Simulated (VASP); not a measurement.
Ti4C, 5 atoms in the cell. The cell holds a slab with vacuum, 5 atoms: a = 3.256 Å, b = 3.256 Å, c = 20.180 Å, α = 90.00°, β = 90.00°, γ = 90.00°. 

| Property | Result |
| --- | --- |
| Program | VASP 6.6.1 |
| Task | relaxation of the atoms |
| Functional | PBE |
| Potentials or basis | VASP PAW PBE potentials, release 64 (Ti_sv, C) |
| Cutoff | 520 eV |
| k mesh | 8 × 8 × 1 |
| Occupations | gaussian, width 0.1 eV |
| Spin | no spin polarisation |
| Dipole correction | yes |
| Atoms held fixed (from 0) | [0, 1, 2, 3] |
| Further INCAR settings | ALGO = Fast; EDIFF = 1e-06; IBRION = 2; EDIFFG = -0.025; NSW = 36 |
| Atoms held along some axes (from 0) | atom 4 along a and b |

Potentials or basis: VASP PAW PBE potentials, release 64 (Ti_sv, C).

Launch:

```bash
$ cat potpaw_PBE.64/Ti_sv/POTCAR potpaw_PBE.64/C/POTCAR > POTCAR
$ mpirun -np 4 vasp_std > vasp.out
```

Hardware: 4 MPI ranks on Oxide Virtual Turin-like Processor (shared host).

Question: Estimate the wall time of this run.

Answer: Wall time 26 min on 4 MPI ranks on Oxide Virtual Turin-like Processor, on a shared host, peak memory 0.39 GiB a rank. Counts: scf iterations 217, k points 34, ion steps 5.
